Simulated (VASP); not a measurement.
A run of VASP 6.6.1:

The input INCAR:

```
SYSTEM = K2Bi6F19
PREC     = Accurate       ! precision mode
ENCUT    = 520            ! plane-wave cutoff, eV
EDIFF    = 1E-6           ! SCF threshold, eV
ISMEAR   = -1             ! smearing method
SIGMA    = 0.05           ! smearing width, eV
LREAL    = .False.        ! projectors in reciprocal space
LASPH    = .True.         ! aspherical terms in the spheres
NELM     = 120            ! most SCF steps
ALGO     = Normal         ! electronic algorithm
ISIF     = 2              ! what is computed and relaxed
LWAVE    = .False.        ! write WAVECAR
LCHARG   = .False.        ! write CHGCAR
GGA      = PE             ! functional
NELECT   = 234.0        
NBANDS   = 140            ! bands
GGA_COMPAT= .False.
```

Contents of KPOINTS:

```
regular mesh
0
Gamma
  1 1 1
  0 0 0
```

File POSCAR:

```
K2Bi6F19
1.0
    0.0000000000      6.0877420000      6.0877420000
    6.0877420000      0.0000000000      6.0877420000
    6.0877420000      6.0877420000      0.0000000000
K Bi F
2 6 19
Direct
    0.2559569706      0.2158107226      0.2875286108
    0.7489476394      0.7147641934      0.7752463886
    0.7571937181      0.2546592809      0.2603264067
    0.2514889757      0.7186736889      0.7945474693
    0.2174369413      0.7409151045      0.2890069914
    0.7591895320      0.2372061760      0.8082224904
    0.2661331574      0.2120244255      0.7768972470
    0.7526353778      0.7208994731      0.2497231322
    0.1022300222      0.4914219427      0.5590167914
    0.4604662944      0.8908064764      0.2248124181
    0.5697432644      0.1172602255      0.8015862039
    0.4835618855      0.7821619247      0.5704413886
    0.2414852666      0.3936927682      0.8899194480
    0.4407052730      0.2192438510      0.4602198976
    0.9022310735      0.4919147362      0.1300564314
    0.4541996031      0.4534768392      0.9287597930
    0.5731599664      0.5492594791      0.1726009414
    0.1558131077      0.7606514862      0.5468612172
    0.7943585651      0.3527005579      0.4788228542
    0.0916349609      0.0863784963      0.1973063247
    0.8942067519      0.8613374220      0.9311991211
    0.0687447004      0.0942878328      0.7226160373
    0.0939510906      0.6294698428      0.1745885420
    0.8974099099      0.8615509659      0.3650614629
    0.8894595073      0.3379413911      0.8960136616
    0.6786095731      0.1367830634      0.1267957808
    0.2953640282      0.8442867651      0.9443895618
```

Potentials or basis: VASP PAW PBE potentials, release 64 (K_sv, Bi_d, F).

Command:

```sh
$ cat potpaw_PBE.64/K_sv/POTCAR potpaw_PBE.64/Bi_d/POTCAR potpaw_PBE.64/F/POTCAR > POTCAR
$ mpirun -np 1 vasp_gam > vasp.out
```

Hardware: 1 thread of Intel Xeon 8481C (shared host).

How long does it take, and how much memory?

Run time: 4.3 min on 1 thread of Intel Xeon 8481C, with other jobs on the host, peak memory 0.56 GiB. Counts: scf iterations 21, k points 1.
